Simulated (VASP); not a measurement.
# MgS (Fm-3m) in VASP: notebook, part 2 of 2

VASP 6.6.1. The steps go on from the part before.

**5. Elastic constants, LDA**

This run uses another cell than the first one, of 16.86 Å³/atom.

Contents of INCAR:

```
SYSTEM = MgS
  PREC = Accurate
  ENCUT = 600
  EDIFF = 1E-8
  ISMEAR = 0
  SIGMA = 0.01
  LREAL = .FALSE.
  LASPH = .TRUE.
  NELM = 100
  ALGO = Normal
  ISIF = 3
  LWAVE = .FALSE.
  LCHARG = .TRUE.
  IBRION = 6
  NFREE = 2
  POTIM = 0.015
  NSW = 1
```

Contents of KPOINTS:

```
Automatic mesh
0
G
  8 8 8
  0 0 0
```

Contents of POSCAR:

```
MgS
1.0
    0.0000000000      2.5641821436      2.5641821436
    2.5641821436      0.0000000000      2.5641821436
    2.5641821436      2.5641821436      0.0000000000
Mg S
1 1
Direct
    0.0000000000      0.0000000000      0.0000000000
    0.5000000000      0.5000000000      0.5000000000
```

Potentials or basis: VASP PAW LDA potentials, release 64 (Mg, S).

On the command line:

```
cat potpaw_LDA.64/Mg/POTCAR potpaw_LDA.64/S/POTCAR > POTCAR
mpirun -np 1 vasp_std > vasp.out
```

OUTCAR:

```text
SYSTEM = MgS
   PREC = Accurate
   ENCUT = 600
   EDIFF = 1E-8
   ISMEAR = 0
   LREAL = .FALSE.
   LASPH = .TRUE.
   NELM = 100
   ISIF = 3
   IBRION = 6
   NFREE = 2
   POTIM = 0.015
   NSW = 1

 ion  position               nearest neighbor table
   1  0.000  0.000  0.000-   2 2.56   2 2.56   2 2.56   2 2.56   2 2.56   2 2.56
   2  0.500  0.500  0.500-   1 2.56   1 2.56   1 2.56   1 2.56   1 2.56   1 2.56

  LATTYP: Found a face centered cubic cell.
 ALAT       =     5.1283642872

  Lattice vectors:

 A1 = (   0.0000000000,   2.5641821436,   2.5641821436)
 A2 = (   2.5641821436,   0.0000000000,   2.5641821436)
 A3 = (   2.5641821436,   2.5641821436,   0.0000000000)

Analysis of symmetry for initial positions (statically):
=====================================================================
[... 687 lines left out ...]
  x     0.00000     0.00000     0.00000     0.00000     0.00000     0.00000
  y     0.00000     0.00000     0.00000     0.00000     0.00000     0.00000
  z     0.00000     0.00000     0.00000     0.00000     0.00000     0.00000

 INTERNAL STRAIN TENSOR FOR ION    2 for displacements in x,y,z  (eV/Angst):
          X           Y           Z          XY          YZ          ZX
  --------------------------------------------------------------------------------
  x     0.00000     0.00000     0.00000     0.00000     0.00000     0.00000
  y     0.00000     0.00000     0.00000     0.00000     0.00000     0.00000
  z     0.00000     0.00000     0.00000     0.00000     0.00000     0.00000

 Eigenvectors and eigenvalues of the dynamical matrix
 ----------------------------------------------------

   1 f  =    7.575398 THz    47.597632 2PiTHz  252.688091 cm-1    31.329316 meV
             X         Y         Z           dx          dy          dz
      0.000000  0.000000  0.000000    -0.754117    0.000000   -0.000000
      2.564182  2.564182  2.564182     0.656740   -0.000000   -0.000000
[... 21 lines left out ...]
   6 f/i=    0.001113 THz     0.006993 2PiTHz    0.037125 cm-1     0.004603 meV
             X         Y         Z           dx          dy          dz
      0.000000  0.000000  0.000000    -0.124028    0.643872    0.036781
      2.564182  2.564182  2.564182    -0.142418    0.739342    0.042235

--------------------------------------------------------------------------------------------------------

 ELASTIC MODULI CONTR FROM IONIC RELAXATION (kBar)
 Direction    XX          YY          ZZ          XY          YZ          ZX
 --------------------------------------------------------------------------------
 XX           0.0000      0.0000      0.0000      0.0000      0.0000      0.0000
 YY           0.0000      0.0000      0.0000      0.0000      0.0000      0.0000
 ZZ           0.0000      0.0000      0.0000      0.0000      0.0000      0.0000
 XY           0.0000      0.0000      0.0000      0.0000      0.0000      0.0000
 YZ           0.0000      0.0000      0.0000      0.0000      0.0000      0.0000
 ZX           0.0000      0.0000      0.0000      0.0000      0.0000      0.0000
 --------------------------------------------------------------------------------

 TOTAL ELASTIC MODULI (kBar)
 Direction    XX          YY          ZZ          XY          YZ          ZX
 --------------------------------------------------------------------------------
 XX        1649.8124    430.5420    430.5420      0.0000      0.0000     -0.0000
 YY         430.5420   1649.8124    430.5420     -0.0000      0.0000      0.0000
 ZZ         430.5420    430.5420   1649.8124      0.0000      0.0000     -0.0000
 XY           0.0000     -0.0000      0.0000    570.4190      0.0000      0.0000
 YZ           0.0000      0.0000      0.0000      0.0000    570.4190      0.0000
 ZX          -0.0000      0.0000     -0.0000      0.0000      0.0000    570.4190
 --------------------------------------------------------------------------------
```

stdout:

```text
POSCAR found type information on POSCAR MgS
 POSCAR found :  2 types and       2 ions
 scaLAPACK will be used
 LDA part: xc-table for (Slater(with rela. corr.)+CA(PZ))
 , standard interpolation
 POSCAR, INCAR and KPOINTS ok, starting setup
 FFT: planning ... GRIDC
 FFT: planning ... GRID_SOFT
 FFT: planning ... GRID
 WAVECAR not read
 entering main loop
 Found     2 degrees of freedom:
 Adding 6 more for cell shape distortion
 Finite differences POTIM= 0.01500 DOF=   8
 bond charge predicted
 Finite differences progress:
 bond charge predicted
 Finite differences progress:
 bond charge predicted
 Finite differences progress:
 bond charge predicted
 Finite differences progress:
 bond charge predicted
 Finite differences progress:
 bond charge predicted
 Finite differences progress:
 bond charge predicted
 Finite differences progress:
 bond charge predicted
 Finite differences progress:
 bond charge predicted
 Finite differences progress:
 bond charge predicted
 Finite differences progress:
 bond charge predicted
 Finite differences progress:
 bond charge predicted
 Finite differences progress:
 bond charge predicted
 Finite differences progress:
 bond charge predicted
 Finite differences progress:
 bond charge predicted
 Finite differences progress:
 bond charge predicted
 Finite differences progress:
```

Wall time 2.3 min (1 thread of Intel Xeon 6975P-C (Granite Rapids), shared host); peak memory 0.24 GiB.

What came out:

| Item | Value |
| --- | --- |
| Elastic constants C11, C12, C44 | 164, 43, 57 GPa |
| Voigt bulk modulus | 83 GPa |
| Highest phonon frequency at Γ, LO-TO splitting left out | 253 cm⁻¹ |

Phonon frequencies in cm⁻¹ (negative: imaginary):
| q point | frequencies |
| --- | --- |
| (0.000, 0.000, 0.000) | 0 0 0 253 253 253 |

Elastic tensor in Voigt notation (GPa, in the Cartesian axes of the cell as first typed):
```
164  43  43   0   0   0
 43 164  43   0   0   0
 43  43 164   0   0   0
  0   0   0  57   0   0
  0   0   0   0  57   0
  0   0   0   0   0  57
```

Clamped-ion elastic tensor (GPa):
```
164  43  43   0   0   0
 43 164  43   0   0   0
 43  43 164   0   0   0
  0   0   0  57   0   0
  0   0   0   0  57   0
  0   0   0   0   0  57
```

Pressure term: the cell is under a tension of 0.52 GPa (a pressure of −0.52 GPa), the mean of the first three numbers on the first "in kB" line of OUTCAR. With IBRION = 6, VASP's tables follow a convention in which the nine constants of the upper-left block (C11, C12, …, C33) lack the cell's pressure, while stability, moduli and sound speeds follow from the slopes of stress against strain, which include it. So 0.52 GPa was taken from those nine, and the others, such as C44, are unchanged. That makes C11 164 GPa in place of 165, and the Voigt bulk modulus 83 GPa in place of 84. The table in the OUTCAR excerpt is as VASP printed it.
